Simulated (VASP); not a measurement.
Write the native input for VASP 6.6.1 that does the following.

| Item | Value |
| --- | --- |
| Task | single point |
| Functional | PBE |
| Potentials or basis | VASP PAW PBE potentials, release 64 (Al, As) |
| Cutoff | 500 eV |
| k mesh | 4 × 4 × 4 |
| Occupations | gaussian, width 0.01 eV |
| Spin | no spin polarisation |
| Dipole correction | no |
| Further INCAR settings | ALGO = Normal; EDIFF = 1e-06; NBANDS = 11 |

The structure of AlAs lies in POSCAR:

```
AlAs
1.0
    0.0000000000      2.8549159000      2.8549159000
    2.8549159000      0.0000000000      2.8549159000
    2.8549159000      2.8549159000      0.0000000000
Al As
1 1
Direct
    0.0000000000      0.0000000000      0.0000000000
    0.2500000000      0.2500000000      0.2500000000
```

The input as run:

INCAR

```
SYSTEM = AlAs
PREC = Accurate
ENCUT = 500
EDIFF = 1E-6
ISMEAR = 0
SIGMA = 0.01
LREAL = .False.
LASPH = .True.
NELM = 120
ALGO = Normal
ISIF = 2
LWAVE = .False.
LCHARG = .False.
GGA = PE
NBANDS = 11
GGA_COMPAT = .False.
```

KPOINTS

```
Automatic mesh
0
Gamma
  4 4 4
  0 0 0
```

Potentials or basis: VASP PAW PBE potentials, release 64 (Al, As).

Command:

```console
$ cat potpaw_PBE.64/Al/POTCAR potpaw_PBE.64/As/POTCAR > POTCAR
$ mpirun -np 1 vasp_std > vasp.out
```

Results of the run:

The pressure is 1.1 GPa. The band gap on the k mesh is 1.45 eV, indirect (least direct gap 1.85 eV).

Caveat: the k points lie up to 0.48 Å⁻¹ apart.

Run time: 7.3 s on 1 thread of Intel Xeon 6975P-C, on a shared host, peak memory 0.16 GiB.
